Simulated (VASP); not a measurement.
Wanted: the native input for a VASP 6.6.1 run.

```
Task                   : single point
Functional             : PBEsol
Potentials or basis    : VASP PAW PBE potentials, release 64 (Ba_sv)
Cutoff                 : 500 eV
k mesh                 : 9 × 9 × 10
Occupations            : gaussian, width 0.1 eV
Spin                   : no spin polarisation
Dipole correction      : no
Further INCAR settings : ALGO = Normal; EDIFF = 1e-06; NBANDS = 11
```

The structure of Ba lies in POSCAR:

```
Ba
1.0
    4.4159116333      0.0000000000      0.0000000000
   -2.2079558167      3.8242916553      0.0000000000
    0.0000000000      0.0000000000      3.6558715707
Ba
1
Direct
    0.0000000000      0.0000000000      0.0000000000
```

This isn't the form of Ba at room conditions, which is bcc.

This cell differs from its parent crystal: strained.

One way to write it, as run:

INCAR

```
SYSTEM = Ba
PREC = Accurate
ENCUT = 500
EDIFF = 1E-6
ISMEAR = 0
SIGMA = 0.1
LREAL = .False.
LASPH = .True.
NELM = 120
ALGO = Normal
ISIF = 2
LWAVE = .False.
LCHARG = .True.
GGA = PS
LELF = .True.
LVHAR = .True.
NBANDS = 11
GGA_COMPAT = .False.
```

KPOINTS

```
regular mesh
0
Gamma
  9 9 10
  0 0 0
```

Potentials or basis: VASP PAW PBE potentials, release 64 (Ba_sv).

Run with:

```bash
$ cat potpaw_PBE.64/Ba_sv/POTCAR > POTCAR
$ mpirun -np 1 vasp_std > vasp.out
```

It gave:

The pressure is -0.5 GPa and the band gap on the k mesh is zero (bands 5 and 6 overlap by 0.56 eV).

Caveat: the cell differs from its parent crystal (strained); the PAW data sets were made with another functional, which shifts forces and pressure a little; spin-orbit coupling is left out, which moves the levels of the heavy elements.

It took 25 s on 1 thread of Intel(R) Xeon(R) Processor (Emerald Rapids), on a shared host, peak memory 0.2 GiB.
